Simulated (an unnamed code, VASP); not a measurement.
MoSeS in VASP and in the unnamed code

File INCAR:

```
  PREC = Accurate
  ENCUT = 400
  EDIFF = 1E-6
  ISMEAR = 0
  SIGMA = 0.04
  LREAL = False
  LASPH = True
  NELM = 120
  ALGO = Normal
  ISIF = 2
  LWAVE = False
  LCHARG = False
  LDIPOL = True
  IDIPOL = 3
  DIPOL = 0.5 0.5 0.628
  GGA = PS
  IVDW = 12
  NBANDS = 20
  GGA_COMPAT = False
  NELMDL = -8
```

Contents of KPOINTS:

```
regular mesh
0
Gamma
  12 12 1
```

File POSCAR:

```
MoSeS
1.0
    3.2249215718      0.0000000000      0.0000000000
   -1.6124607859      2.7928640064      0.0000000000
    0.0000000000      0.0000000000     24.5200000000
S Mo Se
1 1 1
Direct
    0.6666666667      0.3333333333      0.5645610036
    0.3333333333      0.6666666667      0.6260063466
    0.6666666667      0.3333333333      0.6948107484
```

Input for the unnamed code:

```yaml
crystal:
  lattice:
    - [3.2249215718, 0.0, 0.0]
    - [-1.6124607859, 2.7928640064, 0.0]
    - [0.0, 0.0, 24.52]
  atoms:
    - { symbol: S, position: [0.6666666667, 0.3333333333, 0.5645610036] }
    - { symbol: Mo, position: [0.3333333333, 0.6666666667, 0.6260063466] }
    - { symbol: Se, position: [0.6666666667, 0.3333333333, 0.6948107484] }
basis:
  ecutwfc: 420
kpoints:
  mp_grid: { grid: [12, 12, 1] }
hamiltonian:
  xc: pbesol
  dispersion: d3bj
  pseudopotentials: { kind: paw, paw: { folder: soft_1 } }
scf:
  occupations: { method: gaussian, width: 0.04 }
  n_extra_bands: 7
  max_iter: 160
output:
  forces: true
  eigenvalues: true
  write_density: true
  write_potential: true
  elf: true
  volumetric_format: npy
efield:
  axis: 3
  dipole_correction: true
```

Alike in both runs: task single point; functional PBEsol; dispersion D3(BJ); k mesh 12 × 12 × 1; occupations gaussian, width 0.04 eV; no spin polarisation.

|  | VASP | unnamed code |
| --- | --- | --- |
| version | VASP 6.6.1 | unnamed code |
| potentials or method | VASP PAW PBE potentials, release 64 (S, Mo_sv, Se), cutoff 400 eV | scalar-relativistic, plane waves, PAW |
| valence electrons in the cell | 26 | 36 |

The unnamed code gave:

```
gap on the k mesh at the Fermi level (eV) : 1.56
least direct gap on the mesh (eV)         : 1.62
rms of the force components (eV/Å)        : 0.061
```

Estimate VASP's values.

gap on the k mesh at the Fermi level (eV): 1.57; least direct gap on the mesh (eV): 1.62; rms of the force components (eV/Å): 0.055.

VASP's potentials were made for PBE, not for PBEsol, and the unnamed code warns of the same on its side. Atom by atom the forces differ by 0.022 eV/Å (rms over components). VASP's potentials hold 26 valence electrons a cell and the unnamed code's 36, so a difference there can come from the potentials and not from the codes.

Time and hardware:

- unnamed code: 7.7 s of wall time on 2 threads of an Intel Xeon Platinum 8259CL (Skylake/Cascade Lake), started by `dft run input.yaml --threads 2 --pin off --max-ram 5120MiB --backend cpu --events-out ev --progress --plain --runs-dir out`.

Each time is that of a single run on a shared host, so it is rough. A time includes anything else that the run computed. The unnamed code was a development build.
